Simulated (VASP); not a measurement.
# ZrSnTe4 (P4/mmm) in VASP: further runs

Runs on ZrSnTe4. Level: PBE. Tasks: single point, relaxation of cell and atoms.

Everything below comes from runs of VASP 6.6.1. Logs are shortened: lines on timing, memory, paths and dates and some standing lists are left out, and cuts for length are marked.

## Step 1: The cell of the first run

It takes space group P4/mmm (No. 123, tetragonal). The conventional cell has a = 5.430 Å, b = 5.430 Å, c = 6.655 Å, α = 90.00°, β = 90.00°, γ = 90.00°. Within 3.6 Å of Zr (site symmetry 4/mmm) lie 4 Te at 2.71 Å and 2 Sn at 3.33 Å. Within 3.6 Å of Sn (site symmetry 4/mmm) lie 4 Te at 2.71 Å and 2 Zr at 3.33 Å. Within 3.6 Å of Te (site symmetry mmm) lie 2 Sn at 2.71 Å and 2 Te at 3.33 Å. Within 3.6 Å of Te (site symmetry mmm) lie 2 Zr at 2.71 Å and 2 Te at 3.33 Å.

The cell was generated, and may not be a known phase.

## Step 2: Single point, PBE

File INCAR:

```
  PREC = Accurate
  ENCUT = 520
  EDIFF = 1E-6
  ISMEAR = 0
  SIGMA = 0.1
  LREAL = False
  LASPH = True
  NELM = 80
  ALGO = Normal
  ISIF = 2
  LWAVE = False
  LCHARG = False
  GGA = PE
  NBANDS = 34
```

File KPOINTS:

```
Automatic mesh
0
Gamma
  4 4 4
```

File POSCAR:

```
ZrSnTe4
1.0
    5.4295954300      0.0000000000      0.0000000000
    0.0000000000      5.4295954300      0.0000000000
    0.0000000000      0.0000000000      6.6550819300
Zr Sn Te
1 1 4
Direct
    0.0000000000      0.0000000000      0.5000000000
    0.0000000000      0.0000000000      0.0000000000
    0.0000000000      0.5000000000      0.0000000000
    0.5000000000      0.0000000000      0.0000000000
    0.0000000000      0.5000000000      0.5000000000
    0.5000000000      0.0000000000      0.5000000000
```

Potentials or basis: VASP PAW PBE potentials, release 64 (Zr_sv, Sn_d, Te).

On the command line:

```bash
> cat potpaw_PBE.64/Zr_sv/POTCAR potpaw_PBE.64/Sn_d/POTCAR potpaw_PBE.64/Te/POTCAR > POTCAR
> mpirun -np 1 vasp_std > vasp.out
```

OUTCAR:

```text
PREC = Accurate
   ENCUT = 520
   EDIFF = 1E-6
   ISMEAR = 0
   LREAL = False
   LASPH = True
   NELM = 80
   ISIF = 2
   GGA = PE

 ion  position               nearest neighbor table
   1  0.000  0.000  0.500-   5 2.71   6 2.71   5 2.71   6 2.71   2 3.33   2 3.33
   2  0.000  0.000  0.000-   3 2.71   4 2.71   3 2.71   4 2.71   1 3.33   1 3.33
   3  0.000  0.500  0.000-   2 2.71   2 2.71   5 3.33   5 3.33
   4  0.500  0.000  0.000-   2 2.71   2 2.71   6 3.33   6 3.33
   5  0.000  0.500  0.500-   1 2.71   1 2.71   3 3.33   3 3.33
   6  0.500  0.000  0.500-   1 2.71   1 2.71   4 3.33   4 3.33

  LATTYP: Found a simple tetragonal cell.
 ALAT       =     5.4295954300
 C/A-ratio  =     1.2257049380

  Lattice vectors:

 A1 = (   5.4295954300,   0.0000000000,   0.0000000000)
 A2 = (   0.0000000000,   5.4295954300,   0.0000000000)
 A3 = (   0.0000000000,   0.0000000000,   6.6550819300)

Analysis of symmetry for initial positions (statically):
=====================================================================
 Subroutine PRICEL returns:
 Original cell was already a primitive cell.

 Routine SETGRP: Setting up the symmetry group for a
 simple tetragonal supercell.

 Subroutine GETGRP returns: Found 16 space group operations
 (whereof 16 operations were pure point group operations)
 out of a pool of 16 trial point group operations.

The static configuration has the point symmetry D_4h.

Analysis of symmetry for dynamics (positions and initial velocities):
=====================================================================
 Subroutine PRICEL returns:
 Original cell was already a primitive cell.

 Routine SETGRP: Setting up the symmetry group for a
 simple tetragonal supercell.

 Subroutine GETGRP returns: Found 16 space group operations
 (whereof 16 operations were pure point group operations)
 out of a pool of 16 trial point group operations.

The dynamic configuration has the point symmetry D_4h.

 Subroutine INISYM returns: Found 16 space group operations
 (whereof 16 operations are pure point group operations),
 and found     1 'primitive' translations

----------------------------------------------------------------------------------------

                                     Primitive cell

  volume of cell :     196.1952

  direct lattice vectors                    reciprocal lattice vectors
     5.429595430  0.000000000  0.000000000     0.184175785  0.000000000  0.000000000
     0.000000000  5.429595430  0.000000000     0.000000000  0.184175785  0.000000000
     0.000000000  0.000000000  6.655081930     0.000000000  0.000000000  0.150261110

  length of vectors
     5.429595430  5.429595430  6.655081930     0.184175785  0.184175785  0.150261110

  position of ions in fractional coordinates (direct lattice)
     0.000000000  0.000000000  0.500000000
     0.000000000  0.000000000  0.000000000
     0.000000000  0.500000000  0.000000000
     0.500000000  0.000000000  0.000000000
     0.000000000  0.500000000  0.500000000
     0.500000000  0.000000000  0.500000000

  ion indices of the primitive-cell ions
   primitive index   ion index
                 1           1
                 2           2
                 3           3
                 4           4
                 5           5
                 6           6

----------------------------------------------------------------------------------------

 KPOINTS: Automatic mesh

Automatic generation of k-mesh.
 Grid dimensions read from file:
 generate k-points for:    4    4    4

 Generating k-lattice:

  Cartesian coordinates                     Fractional coordinates (reciprocal lattice)
     0.046043946  0.000000000  0.000000000     0.250000000  0.000000000  0.000000000
     0.000000000  0.046043946  0.000000000     0.000000000  0.250000000  0.000000000
     0.000000000  0.000000000  0.037565278     0.000000000  0.000000000  0.250000000

  Length of vectors
     0.046043946  0.046043946  0.037565278

  Shift w.r.t. Gamma in fractional coordinates (k-lattice)
     0.000000000  0.000000000  0.000000000

 Subroutine IBZKPT returns following result:
 ===========================================

 Found     18 irreducible k-points:

 Following reciprocal coordinates:
            Coordinates               Weight
  0.000000  0.000000  0.000000      1.000000
  0.250000  0.000000  0.000000      4.000000
  0.500000  0.000000  0.000000      2.000000
  0.250000  0.250000  0.000000      4.000000
  0.500000  0.250000  0.000000      4.000000
  0.500000  0.500000  0.000000      1.000000
[... 10 lines left out ...]
  0.500000  0.250000  0.500000      4.000000
  0.500000  0.500000  0.500000      1.000000
   k-points           NKPTS =     18   k-points in BZ     NKDIM =     18   number of bands    NBANDS=     34
   number of dos      NEDOS =    301   number of ions     NIONS =      6
   total plane-waves  NPLWV =  80000
   dimension x,y,z NGX =    40 NGY =   40 NGZ =   50
   dimension x,y,z NGXF=    80 NGYF=   80 NGZF=  100
   ions per type =               1   1   4
   NGX,Y,Z   is equivalent  to a cutoff of  12.25, 12.25, 12.49 a.u.
   NGXF,Y,Z  is equivalent  to a cutoff of  24.49, 24.49, 24.98 a.u.
 SYSTEM =  unknown system
   PREC   = accura    normal or accurate (medium, high low for compatibility)
   ISTART =      0    job   : 0-new  1-cont  2-samecut
   ICHARG =      2    charge: 1-file 2-atom 10-const
   ISPIN  =      1    spin polarized calculation?
   LNONCOLLINEAR =      F non collinear calculations
   LSORBIT =      F    spin-orbit coupling
   LASPH  =      T    aspherical Exc in radial PAW
   ENCUT  =  520.0 eV  38.22 Ry    6.18 a.u.  10.10 10.10 12.37*2*pi/ulx,y,z
   NELM   =     80;   NELMIN=  2; NELMDL= -5     # of ELM steps
   EDIFF  = 0.1E-05   stopping-criterion for ELM
   LREAL  =      F    real-space projection
   EDIFFG = 0.1E-04   stopping-criterion for IOM
   NSW    =      0    number of steps for IOM
   IBRION =     -1    ionic relax: 0-MD 1-quasi-New 2-CG
   NFREE  =      0    steps in history (QN), initial steepest desc. (CG)
   ISIF   =      2    stress and relaxation
   ISYM   =      2    0-nonsym 1-usesym 2-fastsym
   POTIM  = 0.5000    time-step for ionic-motion
   TEBEG  =    0.0;   TEEND  =   0.0 temperature during run
   PSTRESS=    0.0 pullay stress
   NELECT =      50.0000    total number of electrons
   NUPDOWN=      -1.0000    fix difference up-down
   EMIN   =  10.00;   EMAX   =-10.00  energy-range for DOS
   EFERMI =   0.00;   METHOD = LEGACY
   ISMEAR =     0;   SIGMA  =   0.10  broadening in eV -4-tet -1-fermi 0-gaus
   EFERMI_NEDOS =   21; number of points for ismear=-14 and -15
   IALGO  =     38    algorithm
   IMIX   =      4    mixing-type and parameters
     AMIX     =   0.40;   BMIX     =  1.00
     AMIX_MAG =   1.60;   BMIX_MAG =  1.00
  volume/ion in A,a.u.               =      32.70       220.67
  Fermi-wavevector in a.u.,A,eV,Ry     =   1.037932  1.961406 14.657582  1.077302
  Thomas-Fermi vector in A             =   2.172392
   LORBIT       =      0    0 simple, 1 ext, 2 COOP (PROOUT), +10 PAW based schemes
   GGA     = PE    functional components
   LHFCALC =     F    Hartree Fock is set to
   AEXX    =    0.0000 exact exchange contribution
   IVDW    =     0    specifies the selected vdW correction
   LEPSILON=     F    determine dielectric tensor
   LRPA    =     F    only Hartree local field effects (RPA)
 non-spin polarized calculation
 Gauss-broadening in eV      SIGMA  =   0.10
  energy-cutoff  :      520.00
  volume of cell :      196.20
 maximum number of plane-waves:      5314
   NGX = 21   NGY = 21   NGZ = 25

 number of electron      50.0000005 magnetization

 Free energy of the ion-electron system (eV)
  ---------------------------------------------------
  ext. energy  EPLUGINS =         0.00000000
  ---------------------------------------------------
  free energy    TOTEN  =       -23.77582786 eV

  energy without entropy =      -23.75156870  energy(sigma->0) =      -23.76369828

 E-fermi :   5.8663     XC(G=0):  -9.0731

 val. band max:        5.8436294538   @ k =   0.5000   0.0000   0.0000
 cond. band min:       5.8935832314   @ k =   0.2500   0.2500   0.2500
 fundamental gap:      0.0499537776
 Fermi energy:         5.8662874513

 k-point     1 :       0.0000    0.0000    0.0000
  band No.  band energies     occupation
      1     -43.7290      2.00000
      2     -21.8285      2.00000
      3     -21.8285      2.00000
      4     -21.8128      2.00000
      5     -15.8656      2.00000
      6     -15.7279      2.00000
[... 26 lines left out ...]
     33       9.4152      0.00000
     34      10.0429      0.00000

 k-point     2 :       0.2500    0.0000    0.0000
  band No.  band energies     occupation
      1     -43.7292      2.00000
      2     -21.8283      2.00000
      3     -21.8281      2.00000
      4     -21.8124      2.00000
      5     -15.8640      2.00000
      6     -15.7289      2.00000
[... 26 lines left out ...]
     33      10.5877      0.00000
     34      11.1576      0.00000

 k-point     3 :       0.5000    0.0000    0.0000
  band No.  band energies     occupation
      1     -43.7295      2.00000
      2     -21.8281      2.00000
      3     -21.8277      2.00000
      4     -21.8119      2.00000
      5     -15.8625      2.00000
      6     -15.7299      2.00000
[... 26 lines left out ...]
     33       8.7127      0.00000
     34      10.9182      0.00000
[... 482 lines left out ...]
 k-point    17 :       0.5000    0.2500    0.5000
  band No.  band energies     occupation
      1     -43.7297      2.00000
      2     -21.8277      2.00000
      3     -21.8275      2.00000
      4     -21.8130      2.00000
      5     -15.8608      2.00000
      6     -15.7310      2.00000
[... 26 lines left out ...]
     33      10.4129      0.00000
     34      10.5878      0.00000

 k-point    18 :       0.5000    0.5000    0.5000
  band No.  band energies     occupation
      1     -43.7300      2.00000
      2     -21.8273      2.00000
      3     -21.8273      2.00000
      4     -21.8126      2.00000
      5     -15.8592      2.00000
      6     -15.7320      2.00000
[... 26 lines left out ...]
     33       9.5508      0.00000
     34      10.3252      0.00000

------------------------ aborting loop because EDIFF is reached ----------------------------------------

  FORCE on cell =-STRESS in cart. coord.  units (eV):
  Direction    XX          YY          ZZ          XY          YZ          ZX
  --------------------------------------------------------------------------------------
  -------------------------------------------------------------------------------------
  Total       15.7260495     15.7260495     -4.3012189      0.0000000     -0.0000000      0.0000000
  in kB      128.4227227    128.4227227    -35.1247938      0.0000000     -0.0000000      0.0000000
  external PRESSURE =      73.9068839 kB  Pullay stress =       0.0000000 kB

 VOLUME and BASIS-vectors are now :
 -----------------------------------------------------------------------------
  energy-cutoff  :      520.00
  volume of cell :      196.20
      direct lattice vectors                 reciprocal lattice vectors
     5.429595430  0.000000000  0.000000000     0.184175785  0.000000000  0.000000000
     0.000000000  5.429595430  0.000000000     0.000000000  0.184175785  0.000000000
     0.000000000  0.000000000  6.655081930     0.000000000  0.000000000  0.150261110

 POSITION                                       TOTAL-FORCE (eV/Angst)
 -----------------------------------------------------------------------------------
      0.00000      0.00000      3.32754         0.000000      0.000000      0.000000
      0.00000      0.00000      0.00000         0.000000      0.000000      0.000000
      0.00000      2.71480      0.00000         0.000000      0.000000      0.000000
      2.71480      0.00000      0.00000         0.000000      0.000000      0.000000
      0.00000      2.71480      3.32754         0.000000      0.000000      0.000000
      2.71480      0.00000      3.32754         0.000000      0.000000      0.000000
 -----------------------------------------------------------------------------------
    total drift:                               -0.000000     -0.000000      0.000000

  FREE ENERGIE OF THE ION-ELECTRON SYSTEM (eV)
  ---------------------------------------------------
  free  energy   TOTEN  =       -23.7758278585 eV

  energy  without entropy=      -23.7515686995  energy(sigma->0) =      -23.76369828
```

It took 77 s on 1 thread of AMD EPYC 9R14 (Zen 4), shared host; peak memory 0.3 GiB.

What came out:

```yaml
Free_energy: -23.7758 eV
Pressure: 7.4 GPa
Band_gap_on_the_k_mesh: zero (bands 25 and 26 overlap by 1.41 eV)
```

Stress tensor (GPa, compression positive):
```
12.84  0.00  0.00
 0.00 12.84  0.00
 0.00  0.00 -3.51
```

Levels at points of the mesh, in eV from the Fermi level:
| k point | band 22 | band 23 | band 24 | band 25 | band 26 | band 27 | band 28 | band 29 |
| --- | --- | --- | --- | --- | --- | --- | --- | --- |
| (0.00, 0.00, 0.00) | -1.07 | -0.15 | -0.09 | -0.09 | 0.06 | 0.06 | 0.35 | 1.04 |
| (0.50, 0.00, 0.00) | -1.33 | -1.05 | -0.17 | -0.02 | 0.26 | 0.62 | 1.84 | 1.87 |
| (0.50, 0.50, 0.00) | -0.72 | 0.04 | 0.52 | 0.63 | 0.63 | 1.14 | 1.94 | 1.94 |
| (0.00, 0.00, 0.50) | -1.16 | -0.77 | -0.77 | -0.43 | -0.43 | -0.14 | 0.11 | 0.40 |
| (0.50, 0.00, 0.50) | -1.86 | -1.86 | -1.73 | -1.70 | -0.34 | 0.44 | 1.11 | 1.59 |
| (0.50, 0.50, 0.50) | -1.74 | -1.74 | -0.82 | 0.50 | 0.56 | 1.30 | 1.30 | 2.21 |

Caveat: the stress differs along the axes, from -4 to 13 GPa; spin-orbit coupling is left out, which moves the levels of the heavy elements.

[end of part 1 of 2]

The gap in the log of VASP goes by the Fermi energy; the results here count the filled bands.